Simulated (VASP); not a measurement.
# Ta (Pm-3m) in VASP: notebook, part 2 of 2

VASP 6.6.1. The steps go on from the part before.

## Step 3: Single point, PBE (volume scaled by 0.96)

Contents of INCAR:

```
SYSTEM = Ta
PREC = Accurate
ENCUT = 520
EDIFF = 1E-7
ISMEAR = -1
SIGMA = 0.03
LREAL = .False.
LASPH = .True.
NELM = 80
ALGO = Normal
ISIF = 2
LWAVE = .False.
LCHARG = .False.
GGA = PE
NBANDS = 12
```

Contents of KPOINTS:

```
regular mesh
0
Gamma
  13 13 13
  0 0 0
```

Contents of POSCAR:

```
Ta
1.0
    2.7046704528      0.0000000000      0.0000000000
    0.0000000000      2.7046704528      0.0000000000
    0.0000000000      0.0000000000      2.7046704528
Ta
1
Direct
    0.0000000000      0.0000000000      0.0000000000
```

Potentials or basis: VASP PAW PBE potentials, release 64 (Ta_pv).

Command:

```bash
$ cat potpaw_PBE.64/Ta_pv/POTCAR > POTCAR
$ mpirun -np 1 vasp_std > vasp.out
```

OUTCAR:

```text
SYSTEM = Ta
   PREC = Accurate
   ENCUT = 520
   EDIFF = 1E-7
   ISMEAR = -1
   LREAL = .False.
   LASPH = .True.
   NELM = 80
   ISIF = 2
   GGA = PE

 ion  position               nearest neighbor table
   1  0.000  0.000  0.000-

  LATTYP: Found a simple cubic cell.
 ALAT       =     2.7046704528

  Lattice vectors:

 A1 = (   2.7046704528,   0.0000000000,   0.0000000000)
 A2 = (   0.0000000000,   2.7046704528,   0.0000000000)
 A3 = (   0.0000000000,   0.0000000000,   2.7046704528)

Analysis of symmetry for initial positions (statically):
=====================================================================
 Subroutine PRICEL returns:
 Original cell was already a primitive cell.

 Routine SETGRP: Setting up the symmetry group for a
 simple cubic supercell.

 Subroutine GETGRP returns: Found 48 space group operations
[... 9 lines left out ...]

 Routine SETGRP: Setting up the symmetry group for a
 simple cubic supercell.

 Subroutine GETGRP returns: Found 48 space group operations
[... 11 lines left out ...]
                                     Primitive cell

  volume of cell :      19.7853

  direct lattice vectors                    reciprocal lattice vectors
[... 133 lines left out ...]

 val. band max:        4.7220283594   @ k =   0.2308   0.2308   0.0769
 cond. band min:       4.7762067227   @ k =   0.3846   0.3846   0.2308
 fundamental gap:      0.0541783633
 Fermi energy:         4.7502050514

 k-point     1 :       0.0000    0.0000    0.0000
  band No.  band energies     occupation
      1     -28.5236      2.00000
      2     -28.5236      2.00000
      3     -28.5236      2.00000
      4      -2.6305      2.00000
      5       2.0282      2.00000
      6       2.0282      2.00000
      7      11.1998      0.00000
      8      11.1998      0.00000
      9      11.1998      0.00000
     10      19.2415      0.00000
     11      19.6756      0.00000
     12      19.6756      0.00000
[... 331 lines left out ...]
 k-point    24 :       0.3846    0.3077    0.0000
  band No.  band energies     occupation
      1     -29.5810      2.00000
      2     -29.3042      2.00000
      3     -28.3384      2.00000
      4       1.5443      2.00000
      5       2.7667      2.00000
      6       6.7342      0.00000
      7       8.1244      0.00000
      8       8.2513      0.00000
      9       8.9199      0.00000
     10      15.3391      0.00000
     11      18.7151      0.00000
     12      19.2826      0.00000

 [... further k-points ...]
[... 5 lines left out ...]
  --------------------------------------------------------------------------------------
  -------------------------------------------------------------------------------------
  Total        0.7985222      0.7985222      0.7985222     -0.0000000     -0.0000000     -0.0000000
  in kB       64.6628035     64.6628035     64.6628035     -0.0000000     -0.0000000     -0.0000000
  external PRESSURE =      64.6628035 kB  Pullay stress =       0.0000000 kB

 VOLUME and BASIS-vectors are now :
 -----------------------------------------------------------------------------
  energy-cutoff  :      520.00
  volume of cell :       19.79
      direct lattice vectors                 reciprocal lattice vectors
     2.704670453  0.000000000  0.000000000     0.369730811  0.000000000  0.000000000
     0.000000000  2.704670453  0.000000000     0.000000000  0.369730811  0.000000000
     0.000000000  0.000000000  2.704670453     0.000000000  0.000000000  0.369730811

 POSITION                                       TOTAL-FORCE (eV/Angst)
 -----------------------------------------------------------------------------------
      0.00000      0.00000      0.00000         0.000000      0.000000      0.000000
 -----------------------------------------------------------------------------------
    total drift:                                0.000000      0.000000      0.000000

  FREE ENERGIE OF THE ION-ELECTRON SYSTEM (eV)
  ---------------------------------------------------
  free  energy   TOTEN  =       -10.6863972542 eV

  energy  without entropy=      -10.6840077314  energy(sigma->0) =      -10.68520249
```

OSZICAR:

```text
N       E                     dE             d eps       ncg     rms          rms(c)
DAV:   1     0.620799368370E+02    0.62080E+02   -0.61226E+03  2016   0.856E+02
DAV:   2    -0.986603240426E+01   -0.71946E+02   -0.69694E+02  2316   0.241E+02
DAV:   3    -0.110178733037E+02   -0.11518E+01   -0.11370E+01  2396   0.283E+01
DAV:   4    -0.110212415663E+02   -0.33683E-02   -0.33681E-02  2280   0.179E+00
DAV:   5    -0.110212543318E+02   -0.12765E-04   -0.12765E-04  2436   0.104E-01    0.123E+01
DAV:   6    -0.107569188860E+02    0.26434E+00   -0.26383E-01  2396   0.487E+00    0.614E+00
DAV:   7    -0.106876154474E+02    0.69303E-01   -0.21277E-01  2380   0.414E+00    0.512E-01
DAV:   8    -0.106865759054E+02    0.10395E-02   -0.81003E-03  2188   0.831E-01    0.138E-01
DAV:   9    -0.106864061144E+02    0.16979E-03   -0.39706E-04  2388   0.202E-01    0.277E-02
DAV:  10    -0.106863978811E+02    0.82333E-05   -0.91393E-06  2236   0.306E-02    0.525E-03
DAV:  11    -0.106863973507E+02    0.53038E-06   -0.24918E-07  2372   0.499E-03    0.104E-03
DAV:  12    -0.106863972542E+02    0.96474E-07   -0.20153E-08  1184   0.133E-03
   1 F= -.10686397E+02 E0= -.10685202E+02  d E =-.238952E-02
```

It took 7.8 s on 1 thread of Intel Xeon Platinum 8488C (Sapphire Rapids), shared host; peak memory 0.13 GiB.

What came out:

```yaml
Free_energy: -10.6864 eV
Pressure: 6.5 GPa
```

Caveat: spin-orbit coupling is left out, which moves the levels of the heavy elements.

## Step 4: Single point, PBE (volume scaled by 0.98)

Contents of INCAR:

```
PREC = Accurate
ENCUT = 520
EDIFF = 1E-6
ISMEAR = -1
SIGMA = 0.03
LREAL = False
LASPH = True
NELM = 80
ALGO = Normal
ISIF = 2
LWAVE = False
LCHARG = False
GGA = PE
NBANDS = 12
```

Contents of KPOINTS:

```
Automatic mesh
0
Gamma
  13 13 13
```

Contents of POSCAR:

```
Ta
1.0
    2.7233239419      0.0000000000      0.0000000000
    0.0000000000      2.7233239419      0.0000000000
    0.0000000000      0.0000000000      2.7233239419
Ta
1
Direct
    0.0000000000      0.0000000000      0.0000000000
```

Command:

```bash
$ cat potpaw_PBE.64/Ta_pv/POTCAR > POTCAR
$ mpirun -np 1 vasp_std > vasp.out
```

Run time: 7.2 s. Hardware: 1 thread of Intel Xeon Platinum 8488C (Sapphire Rapids), shared host; peak memory 0.13 GiB.

The run converged. Its results:

```yaml
Free_energy: -10.6988 eV
Pressure: 3.1 GPa
```

Levels at points of the mesh, in eV from the Fermi level:
```
           k point  band 2  band 3  band 4  band 5  band 6  band 7  band 8  band 9  band 10  band 11
(0.00, 0.00, 0.00)  -33.34  -33.34   -7.31   -2.65   -2.65    6.29    6.29    6.29    14.43    14.72
```

Caveat: spin-orbit coupling is left out, which moves the levels of the heavy elements.

## Step 5: Overview

| task | cell | cutoff (eV) | gap on the mesh (eV) | pressure (GPa) |
| --- | --- | --- | --- | --- |
| relaxation of cell and atoms | relaxed from a = 2.824 Å, 1 atom | 600 | none | 0.0 |
| single point | a = 2.705 Å, 1 atom | 520 | none | 6.5 |
| single point | a = 2.723 Å, 1 atom | 520 | none | 3.1 |

Alike in all rows: level PBE; potentials or basis VASP PAW PBE potentials, release 64 (Ta_pv); no spin polarisation; k mesh 13 × 13 × 13; smearing fermi-dirac 0.03 eV.

Caveats: spin-orbit coupling is left out, which moves the levels of the heavy elements.

Total energies depend on the potentials used, so only differences within one code and one set of settings carry meaning.
